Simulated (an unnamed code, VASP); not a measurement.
# One calculation of AlAs, two programs

```
CELL_PARAMETERS angstrom
-0.02292 2.82039 2.82039
2.82039 -0.02292 2.82039
2.82039 2.82039 -0.02292
ATOMIC_POSITIONS crystal
Al 0.99935 0.99935 0.99935
As 0.25065 0.25065 0.25065
```

Change from the starting cell: strained cell.

Alike in both runs: functional PBEsol; k mesh 9 × 9 × 9; occupations gaussian, width 0.02 eV; no spin polarisation.

The unnamed code relaxed the structure, and its values are those at the end. VASP's run is a single point on that final structure, the one shown.

|  | VASP | unnamed code |
| --- | --- | --- |
| version | VASP 6.6.1 | unnamed code |
| potentials or method | VASP PAW PBE potentials, release 64 (Al, As), cutoff 500 eV | scalar-relativistic, plane waves, PAW |
| valence electrons in the cell | 8 | 18 |

The unnamed code gave:

```
gap on the k mesh at the Fermi level (eV) : 1.33
least direct gap on the mesh (eV)         : 1.88
pressure (GPa)                            : 0.4
```

Q: What did VASP give for the same quantities?

A: gap on the k mesh at the Fermi level (eV): 1.32; least direct gap on the mesh (eV): 1.89; pressure (GPa): 0.7.

VASP's potentials were made for PBE, not for PBEsol. VASP's potentials hold 8 valence electrons a cell and the unnamed code's 18, so a difference there can come from the potentials and not from the codes. The unnamed code's warnings: stress scf threshold loose.

Time and hardware:

- unnamed code: 3.3 s of wall time on 2 threads of an Intel Xeon at 2.3 GHz, started by `dft run input.yaml --threads 2 --pin off --max-ram 6144MiB --backend cpu --events-out ev --progress --plain --runs-dir out`.

Each time is that of a single run on a shared host, so it is rough. The unnamed code's time covers its whole relaxation, of 2 steps. The unnamed code was a development build.
